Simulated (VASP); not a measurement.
Write the native input for VASP 6.6.1 that does the following.

| Item | Value |
| --- | --- |
| Task | single point |
| Functional | PBE |
| Potentials or basis | VASP PAW PBE potentials, release 64 (B, As) |
| Cutoff | 500 eV |
| k mesh | 6 × 6 × 6 |
| Occupations | fermi-dirac, width 0.02 eV |
| Spin | no spin polarisation |
| Dipole correction | no |
| Further INCAR settings | ALGO = Normal; EDIFF = 1e-06; NBANDS = 11 |

The structure of BAs lies in POSCAR:

```
BAs
1.0
    0.0000000000      2.3885000000      2.3885000000
    2.3885000000      0.0000000000      2.3885000000
    2.3885000000      2.3885000000      0.0000000000
B As
1 1
Direct
   -0.0020933640      0.0020933640      0.0020933640
    0.2500000000      0.2500000000      0.2500000000
```

The input as run:

INCAR

```
  ALGO = Normal
  EDIFF = 1E-6
  ENCUT = 500
  GGA = PE
  GGA_COMPAT = False
  ISIF = 2
  ISMEAR = -1
  LASPH = True
  LCHARG = True
  LELF = True
  LREAL = False
  LVHAR = True
  LWAVE = False
  NBANDS = 11
  NELM = 120
  PREC = Accurate
  SIGMA = 0.02
```

KPOINTS

```
k-points
0
Gamma
  6 6 6
```

Potentials or basis: VASP PAW PBE potentials, release 64 (B, As).

Run with:

```bash
$ cat potpaw_PBE.64/B/POTCAR potpaw_PBE.64/As/POTCAR > POTCAR
$ mpirun -np 1 vasp_std > vasp.out
```

It gave:

```yaml
Pressure: 3.5 GPa
Largest_force: 0.169 eV/Å
Band_gap_on_the_k_mesh: 1.20 eV, indirect (least direct gap 3.15 eV)
```

It took 7 s on 1 thread of Intel(R) Xeon(R) 6975P-C (Granite Rapids) (shared host), peak memory 0.16 GiB.
